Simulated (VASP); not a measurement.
# Ni: single point with PBE

The system is Ni.

```
Ni
1.0
     2.48803    0.00000    0.00000
    -1.24401    2.15470    0.00000
     0.00000    0.00000    4.09339
Ni
2
Direct
  0.33333 0.66667 0.25000
  0.66667 0.33333 0.75000
```

This isn't the form of Ni at room conditions, which is fcc.

```
Program             : VASP 6.6.1
Task                : single point
Functional          : PBE
Potentials or basis : VASP PAW PBE potentials, release 64 (Ni)
Cutoff              : 520 eV
k mesh              : 18 × 18 × 10
Occupations         : fermi-dirac, width 0.05 eV
Spin                : collinear spin, ferromagnetic start
Starting moments    : [1.0, 1.0] μB
```

```
Pressure                                              : -1.1 GPa
Net moment                                            : 1.23 μB per cell
Site moments                                          : Ni +0.63 μB
Valence electrons inside the program's atomic spheres : Ni 9.30
```

Levels at points of the mesh, in eV from the Fermi level:
Spin up:
| k point | band 7 | band 8 | band 9 | band 10 | band 11 | band 12 | band 13 | band 14 | band 15 | band 16 |
| --- | --- | --- | --- | --- | --- | --- | --- | --- | --- | --- |
| (0.00, 0.00, 0.00) | -2.05 | -1.63 | -1.63 | -0.72 | -0.72 | -0.37 | 5.50 | 22.58 | 24.38 | 24.38 |
| (0.50, 0.00, 0.00) | -2.02 | -0.61 | -0.55 | -0.49 | 1.15 | 3.01 | 9.23 | 9.76 | 12.29 | 13.16 |
| (0.00, 0.00, 0.50) | -2.35 | -2.35 | -1.00 | -1.00 | -1.00 | -1.00 | 14.13 | 14.13 | 23.29 | 23.29 |
| (0.50, 0.00, 0.50) | -0.99 | -0.99 | -0.54 | -0.54 | 1.45 | 1.45 | 6.72 | 6.72 | 18.14 | 18.14 |
Spin down:
```
           k point  band 7  band 8  band 9  band 10  band 11  band 12
(0.00, 0.00, 0.00)   -1.38   -0.97   -0.97    -0.43    -0.01    -0.01
(0.50, 0.00, 0.00)   -1.37    0.14    0.17     0.26     1.61     3.37
(0.00, 0.00, 0.50)   -1.70   -1.70   -0.30    -0.30    -0.30    -0.30
(0.50, 0.00, 0.50)   -0.39   -0.39    0.21     0.21     1.59     1.59
```

It took 5.2 min on 1 thread of Intel Xeon 8259CL, with other jobs on the host, peak memory 0.25 GiB.
